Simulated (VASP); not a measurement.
Write the native input for VASP 6.6.1 that does the following.

* Task: single point
* Functional: PBE
* Dispersion: D3(BJ)
* Potentials or basis: VASP PAW PBE potentials, release 64 (Ge_d)
* Cutoff: 520 eV
* k mesh: 1 × 1 × 1
* Occupations: gaussian, width 0.005 eV
* Spin: collinear spin, ferromagnetic start
* Starting moments: [2.0] μB
* Dipole correction: no
* Further INCAR settings: ALGO = Normal; EDIFF = 1e-07; NBANDS = 17; ISYM = 0

The structure of Ge lies in POSCAR:

```
Ge
1.0
   15.0000000000      0.0000000000      0.0000000000
    0.0000000000     15.5000000000      0.0000000000
    0.0000000000      0.0000000000     16.0000000000
Ge
1
Direct
    0.5000000000      0.5000000000      0.5000000000
```

These files were run (other wordings do the same):

INCAR

```
PREC = Accurate ; ENCUT = 520
EDIFF = 1E-7 ; ISMEAR = 0
SIGMA = 0.005 ; LREAL = False
LASPH = True ; NELM = 150
ALGO = Normal ; ISIF = 2
LWAVE = False ; LCHARG = False
ISPIN = 2 ; MAGMOM = 2
LORBIT = 11 ; GGA = PE
IVDW = 12 ; ISYM = 0
NBANDS = 17
```

KPOINTS

```
Automatic mesh
0
Gamma
  1 1 1
```

Potentials or basis: VASP PAW PBE potentials, release 64 (Ge_d).

Command:

```console
$ cat potpaw_PBE.64/Ge_d/POTCAR > POTCAR
$ mpirun -np 1 vasp_gam > vasp.out
```

It gave:

- Gap between the frontier levels: 0.14 eV
- Net moment: 2.00 μB per cell
- Site moments: Ge +0.76 μB
- Valence electrons inside the program's atomic spheres: Ge 12.02
- Dispersion energy per atom: 0.000 eV

It took 12 min on 1 thread of Intel(R) Xeon(R) Platinum 8375C CPU @ 2.90GHz (Ice Lake) (shared host), peak memory 3.5 GiB.
